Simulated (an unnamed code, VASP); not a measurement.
**Two plane-wave programs on WF**

Contents of INCAR:

```
PREC = Accurate
ENCUT = 600
EDIFF = 1E-6
ISMEAR = -1
SIGMA = 0.05
LREAL = F
LASPH = T
NELM = 120
ALGO = Normal
ISIF = 2
LWAVE = F
LCHARG = F
GGA = PE
NBANDS = 18
GGA_COMPAT = F
```

The input KPOINTS:

```
regular mesh
0
Gamma
  11 11 11
```

The input POSCAR:

```
WF
1.0
    1.3926789580      0.8040666718      5.1690291646
   -1.3926789580      0.8040666718      5.1690291646
    0.0000000000     -1.6081231474      5.1690291646
W F
1 1
Direct
    0.8141200000      0.8141200000      0.8141200000
    0.9371200000      0.9371200000      0.9371200000
```

Contents of input.yaml:

```yaml
crystal:
  lattice:
    - [1.392678958, 0.8040666718, 5.1690291646]
    - [-1.392678958, 0.8040666718, 5.1690291646]
    - [0.0, -1.6081231474, 5.1690291646]
  atoms:
    - { symbol: W, position: [0.81412, 0.81412, 0.81412] }
    - { symbol: F, position: [0.93712, 0.93712, 0.93712] }
hamiltonian:
  xc: pbe
  pseudopotentials: { kind: paw, paw: { folder: soft_1 } }
kpoints:
  mp_grid: { grid: [11, 11, 11] }
scf:
  occupations: { method: fermi_dirac, width: 0.05 }
output:
  forces: true
  stress: true
  eigenvalues: true
  write_density: true
  write_potential: true
  elf: true
  volumetric_format: npy
```

Alike in both runs: task single point; functional PBE; k mesh 11 × 11 × 11; occupations fermi-dirac, width 0.05 eV; no spin polarisation.

|  | VASP | unnamed code |
| --- | --- | --- |
| version | VASP 6.6.1 | unnamed code |
| potentials or method | VASP PAW PBE potentials, release 64 (W_sv, F) | unnamed-code PAW soft_1 |
| plane-wave cutoff (eV) | 600 | 420 |
| valence electrons in the cell | 21 | 21 |

|  | VASP | unnamed code | unnamed code less VASP |
| --- | --- | --- | --- |
| gap on the k mesh at the Fermi level (eV) | none | none | - |
| pressure (GPa) | -6.9 | -7.7 | -0.82 |
| traceless stress, the component that is largest in VASP (GPa) | -0.45 | -2.10 | -1.644 |
| rms of the force components (eV/Å) | 0.382 | 0.566 | +0.1837 |

Atom by atom the forces differ by 0.184 eV/Å (rms over components). A gap of «none» marks a metal or a gap that the smearing closes.

Neither program's run includes spin-orbit coupling.

Run times:

- unnamed code: 8.7 s of wall time on 1 thread of an Intel Xeon at 2.3 GHz, started by `dft run input.yaml --threads 1 --pin off --max-ram 3584MiB --backend cpu --events-out ev --progress --plain --runs-dir out`.

Each time is that of a single run on a host shared with other jobs, which can slow it. A time includes anything else that the run computed. The unnamed code was a development build.
